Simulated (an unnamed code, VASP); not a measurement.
## Two plane-wave programs on As

INCAR

```
SYSTEM = As
PREC = Accurate ; ENCUT = 600
EDIFF = 1E-6 ; ISMEAR = 0
SIGMA = 0.1 ; LREAL = .FALSE.
LASPH = .TRUE. ; NELM = 80
ALGO = Normal ; ISIF = 3
LWAVE = .FALSE. ; LCHARG = .FALSE.
GGA = PE ; IBRION = 2
NSW = 90 ; EDIFFG = -0.04
```

File KPOINTS:

```
regular mesh
0
G
  6 6 8
  0 0 0
```

File POSCAR:

```
As
1.0
    1.5083538500     -2.3638058200      0.0000000000
    1.5083538500      2.3638058200      0.0000000000
    0.0000000000      0.0000000000      2.1361491300
As
1
Direct
    0.5000000000      0.5000000000      0.0000000000
```

Input for the unnamed code:

```yaml
crystal:
  lattice:
    - [1.50835385, -2.36380582, 0.0]
    - [1.50835385, 2.36380582, 0.0]
    - [0.0, 0.0, 2.13614913]
  atoms:
    - { symbol: As, position: [0.5, 0.5, 0.0] }
basis:
  ecutwfc: 420
kpoints:
  mp_grid: { grid: [6, 6, 8] }
hamiltonian:
  xc: pbe
scf:
  occupations: { method: gaussian, width: 0.1 }
  lower_state_search: "off"
output:
  forces: true
  stress: true
  eigenvalues: true
relax:
  adjacent_minimum: "off"
  f_tol: 0.04
  max_steps: 70
  cell: { stress_tol: 0.4 }
```

Alike in both runs: task relaxation of cell and atoms; functional PBE; k mesh 6 × 6 × 8; occupations gaussian, width 0.1 eV; no spin polarisation.

|  | VASP | unnamed code |
| --- | --- | --- |
| version | VASP 6.6.1 | unnamed code |
| potentials or method | VASP PAW PBE potentials, release 64 (As), cutoff 600 eV | scalar-relativistic, plane waves, PAW |
| valence electrons in the cell | 5 | 15 |

```tsv
	VASP	unnamed code	unnamed code less VASP
gap on the k mesh at the Fermi level, each at its own relaxed structure (eV)	none	none	-
relaxed volume (Å³/atom)	19.85	19.81	-0.031
relaxed cell length with the largest relative difference (Å)	2.923	2.907	-0.0163
```

A gap of «none» marks a metal or a gap that the smearing closes. VASP's potentials hold 5 valence electrons a cell and the unnamed code's 15, so a difference there can come from the potentials and not from the codes.

The k mesh is coarse, so the values compare programs but aren't converged. Noted on VASP's run: the volume moved by over 15 %.

Time and hardware:

|  | unnamed code | VASP |
| --- | --- | --- |
| wall time | 13 s | not given |
| run on | 1 thread | 1 core |
| processor | Arm Neoverse V2 | Intel Xeon 6975P-C |
| launch command | `dft run input.yaml --threads 1 --pin off --max-ram 2560MiB --backend cpu --events-out ev --progress --plain --runs-dir out` | `mpirun -np 1 vasp_std > vasp.out` |

Each run was timed once on a host shared with other jobs, which can slow it. The unnamed code's time covers its whole relaxation, of 16 steps. The unnamed code was a development build. These times show the scale of the cost.
